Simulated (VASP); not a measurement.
# Mg3Mn (P1) in VASP: single point with PBE

Aim: the single point of Mg3Mn with PBE.

Program: VASP 6.6.1. These are calculated values, not measurements. Logs are shortened: lines on timing, memory, paths and dates and some standing lists are left out, and cuts for length are marked.

### 1 The cell of the first run

The typed cell holds 4 atoms: a = 4.298 Å, b = 4.298 Å, c = 4.298 Å, α = 90.00°, β = 90.00°, γ = 90.00°.

### 2 Single point, PBE, collinear spin, ferromagnetic start (atoms moved at random)

File INCAR:

```
SYSTEM = Mg3Mn
PREC = Accurate
ENCUT = 520
EDIFF = 1E-6
ISMEAR = -1
SIGMA = 0.05
LREAL = .FALSE.
LASPH = .TRUE.
NELM = 150
ALGO = Fast
ISIF = 2
LWAVE = .FALSE.
LCHARG = .FALSE.
ISPIN = 2
MAGMOM = 4 0 0 0
LORBIT = 11
LMAXMIX = 4
GGA = PE
NBANDS = 22
```

File KPOINTS:

```
Automatic mesh
0
G
  6 6 6
  0 0 0
```

File POSCAR:

```
Mg3Mn
1.0
    4.2975710000      0.0000000000      0.0000000000
    0.0000000000      4.2975710000      0.0000000000
    0.0000000000      0.0000000000      4.2975710000
Mn Mg
1 3
Direct
    0.0066870000     -0.0169890000      0.0036000000
   -0.0040010000      0.5049020000      0.5021240000
    0.5003790000     -0.0024600000      0.4995580000
    0.5101130000      0.4984880000      0.0054450000
```

Potentials or basis: VASP PAW PBE potentials, release 64 (Mn_pv, Mg).

Run with:

```sh
$ cat potpaw_PBE.64/Mn_pv/POTCAR potpaw_PBE.64/Mg/POTCAR > POTCAR
$ mpirun -np 1 vasp_std > vasp.out
```

OUTCAR:

```text
SYSTEM = Mg3Mn
   PREC = Accurate
   ENCUT = 520
   EDIFF = 1E-6
   ISMEAR = -1
   LREAL = .FALSE.
   LASPH = .TRUE.
   NELM = 150
   ISIF = 2
   ISPIN = 2
   LORBIT = 11
   GGA = PE

 ion  position               nearest neighbor table
   1  0.007  0.983  0.004-   2 2.97   2 2.98   4 2.98   4 3.00   3 3.01   3 3.03   3 3.05   3 3.07
                             4 3.08   4 3.10   2 3.10   2 3.11
   2  0.996  0.505  0.502-   1 2.97   1 2.98   4 2.99   3 3.00   4 3.01   3 3.03   3 3.05   4 3.07
                             3 3.07   4 3.09   1 3.10   1 3.11
   3  0.500  0.998  0.500-   2 3.00   1 3.01   4 3.02   4 3.02   2 3.03   1 3.03   1 3.05   2 3.05
                             4 3.05   4 3.06   1 3.07   2 3.07
   4  0.510  0.498  0.005-   1 2.98   2 2.99   1 3.00   2 3.01   3 3.02   3 3.02   3 3.05   3 3.06
                             2 3.07   1 3.08   2 3.09   1 3.10

  LATTYP: Found a simple cubic cell.
 ALAT       =     4.2975710000

  Lattice vectors:

 A1 = (   4.2975710000,   0.0000000000,   0.0000000000)
 A2 = (   0.0000000000,   4.2975710000,   0.0000000000)
 A3 = (   0.0000000000,   0.0000000000,   4.2975710000)

Analysis of symmetry for initial positions (statically):
=====================================================================
 Subroutine PRICEL returns:
 Original cell was already a primitive cell.

 Routine SETGRP: Setting up the symmetry group for a
 simple cubic supercell.

 Subroutine GETGRP returns: Found  1 space group operations
 (whereof  1 operations were pure point group operations)
 out of a pool of 48 trial point group operations.

The static configuration has the point symmetry C_1 .

Analysis of symmetry for dynamics (positions and initial velocities):
=====================================================================
 Subroutine PRICEL returns:
 Original cell was already a primitive cell.

 Routine SETGRP: Setting up the symmetry group for a
 simple cubic supercell.

 Subroutine GETGRP returns: Found  1 space group operations
 (whereof  1 operations were pure point group operations)
 out of a pool of 48 trial point group operations.

The dynamic configuration has the point symmetry C_1 .

Analysis of structural, dynamic, and magnetic symmetry:
=====================================================================
 Subroutine PRICEL returns:
 Original cell was already a primitive cell.

 Routine SETGRP: Setting up the symmetry group for a
 simple cubic supercell.

 Subroutine GETGRP returns: Found  1 space group operations
 (whereof  1 operations were pure point group operations)
 out of a pool of 48 trial point group operations.

The overall configuration has the point symmetry C_1 .

 Subroutine INISYM returns: Found  1 space group operations
 (whereof  1 operations are pure point group operations),
 and found     1 'primitive' translations

----------------------------------------------------------------------------------------

                                     Primitive cell

  volume of cell :      79.3723

  direct lattice vectors                    reciprocal lattice vectors
     4.297571000  0.000000000  0.000000000     0.232689582  0.000000000  0.000000000
     0.000000000  4.297571000  0.000000000     0.000000000  0.232689582  0.000000000
     0.000000000  0.000000000  4.297571000     0.000000000  0.000000000  0.232689582

  length of vectors
     4.297571000  4.297571000  4.297571000     0.232689582  0.232689582  0.232689582

  position of ions in fractional coordinates (direct lattice)
     0.006687000  0.983011000  0.003600000
     0.995999000  0.504902000  0.502124000
     0.500379000  0.997540000  0.499558000
     0.510113000  0.498488000  0.005445000

  ion indices of the primitive-cell ions
   primitive index   ion index
                 1           1
                 2           2
                 3           3
                 4           4

----------------------------------------------------------------------------------------

 KPOINTS: Automatic mesh

Automatic generation of k-mesh.
 Grid dimensions read from file:
 generate k-points for:    6    6    6

 Generating k-lattice:

  Cartesian coordinates                     Fractional coordinates (reciprocal lattice)
     0.038781597  0.000000000  0.000000000     0.166666667  0.000000000  0.000000000
     0.000000000  0.038781597  0.000000000     0.000000000  0.166666667  0.000000000
     0.000000000  0.000000000  0.038781597     0.000000000  0.000000000  0.166666667

  Length of vectors
     0.038781597  0.038781597  0.038781597

  Shift w.r.t. Gamma in fractional coordinates (k-lattice)
     0.000000000  0.000000000  0.000000000

 Subroutine IBZKPT returns following result:
 ===========================================

 Found    112 irreducible k-points:

 Following reciprocal coordinates:
            Coordinates               Weight
  0.000000  0.000000  0.000000      1.000000
  0.166667  0.000000  0.000000      2.000000
  0.000000  0.166667  0.000000      2.000000
  0.000000  0.000000  0.166667      2.000000
  0.333333  0.000000  0.000000      2.000000
  0.000000  0.333333  0.000000      2.000000
[... 16 lines left out ...]
  0.000000 -0.333333  0.166667      2.000000
 -0.166667  0.000000  0.333333      2.000000
 [... further k-points ...]
   k-points           NKPTS =    112   k-points in BZ     NKDIM =    112   number of bands    NBANDS=     22
   number of dos      NEDOS =    301   number of ions     NIONS =      4
   total plane-waves  NPLWV =  32768
   dimension x,y,z NGX =    32 NGY =   32 NGZ =   32
   dimension x,y,z NGXF=    64 NGYF=   64 NGZF=   64
   ions per type =               1   3
   NGX,Y,Z   is equivalent  to a cutoff of  12.38, 12.38, 12.38 a.u.
   NGXF,Y,Z  is equivalent  to a cutoff of  24.76, 24.76, 24.76 a.u.
 SYSTEM =  Mg3Mn
   PREC   = accura    normal or accurate (medium, high low for compatibility)
   ISTART =      0    job   : 0-new  1-cont  2-samecut
   ICHARG =      2    charge: 1-file 2-atom 10-const
   ISPIN  =      2    spin polarized calculation?
   LNONCOLLINEAR =      F non collinear calculations
   LSORBIT =      F    spin-orbit coupling
   LASPH  =      T    aspherical Exc in radial PAW
   ENCUT  =  520.0 eV  38.22 Ry    6.18 a.u.   7.99  7.99  7.99*2*pi/ulx,y,z
   NELM   =    150;   NELMIN=  2; NELMDL= -5     # of ELM steps
   EDIFF  = 0.1E-05   stopping-criterion for ELM
   LREAL  =      F    real-space projection
   EDIFFG = 0.1E-04   stopping-criterion for IOM
   NSW    =      0    number of steps for IOM
   IBRION =     -1    ionic relax: 0-MD 1-quasi-New 2-CG
   NFREE  =      0    steps in history (QN), initial steepest desc. (CG)
   ISIF   =      2    stress and relaxation
   ISYM   =      2    0-nonsym 1-usesym 2-fastsym
   POTIM  = 0.5000    time-step for ionic-motion
   TEBEG  =    0.0;   TEEND  =   0.0 temperature during run
   PSTRESS=    0.0 pullay stress
   NELECT =      19.0000    total number of electrons
   NUPDOWN=      -1.0000    fix difference up-down
   EMIN   =  10.00;   EMAX   =-10.00  energy-range for DOS
   EFERMI =   0.00;   METHOD = LEGACY
   ISMEAR =    -1;   SIGMA  =   0.05  broadening in eV -4-tet -1-fermi 0-gaus
   EFERMI_NEDOS =   21; number of points for ismear=-14 and -15
   IALGO  =     68    algorithm
   IMIX   =      4    mixing-type and parameters
     AMIX     =   0.40;   BMIX     =  1.00
     AMIX_MAG =   1.60;   BMIX_MAG =  1.00
  volume/ion in A,a.u.               =      19.84       133.91
  Fermi-wavevector in a.u.,A,eV,Ry     =   1.016490  1.920887 14.058237  1.033251
  Thomas-Fermi vector in A             =   2.149836
   LORBIT       =     11    0 simple, 1 ext, 2 COOP (PROOUT), +10 PAW based schemes
   GGA     = PE    functional components
   LHFCALC =     F    Hartree Fock is set to
   AEXX    =    0.0000 exact exchange contribution
   IVDW    =     0    specifies the selected vdW correction
   LEPSILON=     F    determine dielectric tensor
   LRPA    =     F    only Hartree local field effects (RPA)
 spin polarized calculation
 RMM-DIIS sequential band-by-band and
  energy-cutoff  :      520.00
  volume of cell :       79.37
 maximum number of plane-waves:      2176
   NGX = 15   NGY = 15   NGZ = 15

 number of electron      18.9999999 magnetization       3.4588141

 Free energy of the ion-electron system (eV)
  ---------------------------------------------------
  ext. energy  EPLUGINS =         0.00000000
  ---------------------------------------------------
  free energy    TOTEN  =       -12.78911948 eV

  energy without entropy =      -12.76341653  energy(sigma->0) =      -12.77626800

 E-fermi :   3.6680     XC(G=0):  -9.3492

 val. band max:        3.6668255222   @ k =   0.0000   0.5000   0.1667
 cond. band min:       3.6686393437   @ k =   0.5000   0.0000   0.1667
 fundamental gap:      0.0018138216
 Fermi energy:         3.6679788860

 spin component 1

 k-point     1 :       0.0000    0.0000    0.0000
  band No.  band energies     occupation
      1     -46.1344      1.00000
      2     -46.1313      1.00000
      3     -46.1307      1.00000
      4      -3.5378      1.00000
      5       0.8414      1.00000
      6       0.8430      1.00000
[... 565 lines left out ...]
     20      11.3883      0.00000
     21      12.0393      0.00000

 [... further k-points ...]

 spin component 2

 k-point     1 :       0.0000    0.0000    0.0000
  band No.  band energies     occupation
      1     -42.3882      1.00000
      2     -42.3882      1.00000
      3     -42.3876      1.00000
      4      -3.4924      1.00000
      5       3.0021      1.00000
      6       3.0073      1.00000
[... 565 lines left out ...]
     20      11.6864      0.00000
     21      12.1940      0.00000

 [... further k-points ...]

 [bands above 21 left out]

------------------------ aborting loop because EDIFF is reached ----------------------------------------

  FORCE on cell =-STRESS in cart. coord.  units (eV):
  Direction    XX          YY          ZZ          XY          YZ          ZX
  --------------------------------------------------------------------------------------
  -------------------------------------------------------------------------------------
  Total       -0.1245299     -0.1252977     -0.0906156      0.0084848     -0.0040982      0.0114051
  in kB       -2.5137095     -2.5292078     -1.8291290      0.1712698     -0.0827244      0.2302178
  external PRESSURE =      -2.2906821 kB  Pullay stress =       0.0000000 kB

 VOLUME and BASIS-vectors are now :
 -----------------------------------------------------------------------------
  energy-cutoff  :      520.00
  volume of cell :       79.37
      direct lattice vectors                 reciprocal lattice vectors
     4.297571000  0.000000000  0.000000000     0.232689582  0.000000000  0.000000000
     0.000000000  4.297571000  0.000000000     0.000000000  0.232689582  0.000000000
     0.000000000  0.000000000  4.297571000     0.000000000  0.000000000  0.232689582

 POSITION                                       TOTAL-FORCE (eV/Angst)
 -----------------------------------------------------------------------------------
      0.02874      4.22456      0.01547        -0.046705      0.238166     -0.025033
      4.28038      2.16985      2.15791         0.200618     -0.183758      0.038125
      2.15041      4.28700      2.14689        -0.003396      0.032553      0.076230
      2.19225      2.14229      0.02340        -0.150517     -0.086961     -0.089322
 -----------------------------------------------------------------------------------
    total drift:                               -0.000979      0.000927     -0.002059

  FREE ENERGIE OF THE ION-ELECTRON SYSTEM (eV)
  ---------------------------------------------------
  free  energy   TOTEN  =       -12.7891194791 eV

  energy  without entropy=      -12.7634165282  energy(sigma->0) =      -12.77626800

 total charge

# of ion       s       p       d       tot
------------------------------------------
    1        0.297   6.147   4.977  11.421
    2        0.212   0.147   0.016   0.374
    3        0.211   0.146   0.016   0.373
    4        0.211   0.146   0.016   0.374
--------------------------------------------------
tot          0.931   6.586   5.025  12.542

 magnetization (x)

# of ion       s       p       d       tot
------------------------------------------
    1        0.060   0.021   3.517   3.597
    2       -0.017  -0.013  -0.001  -0.030
    3       -0.017  -0.013  -0.001  -0.030
    4       -0.017  -0.013  -0.001  -0.031
--------------------------------------------------
tot          0.010  -0.019   3.516   3.506
```

Wall time 5.2 min (1 thread of AMD EPYC (Zen 3), shared host); peak memory 0.38 GiB.

Results:

* Free energy: -12.7891 eV
* Pressure: -0.2 GPa
* Largest force: 0.275 eV/Å
* Net moment: 3.46 μB per cell
* Site moments: Mn +3.60; Mg -0.03 μB
* Valence electrons inside the program's atomic spheres: Mn 11.42; Mg 0.37

Forces on the atoms (eV/Å):
```
Mn  -0.047  0.238 -0.025
Mg   0.201 -0.184  0.038
Mg  -0.003  0.033  0.076
Mg  -0.151 -0.087 -0.089
```

Caveat: the cell differs from its parent crystal (atoms moved at random).
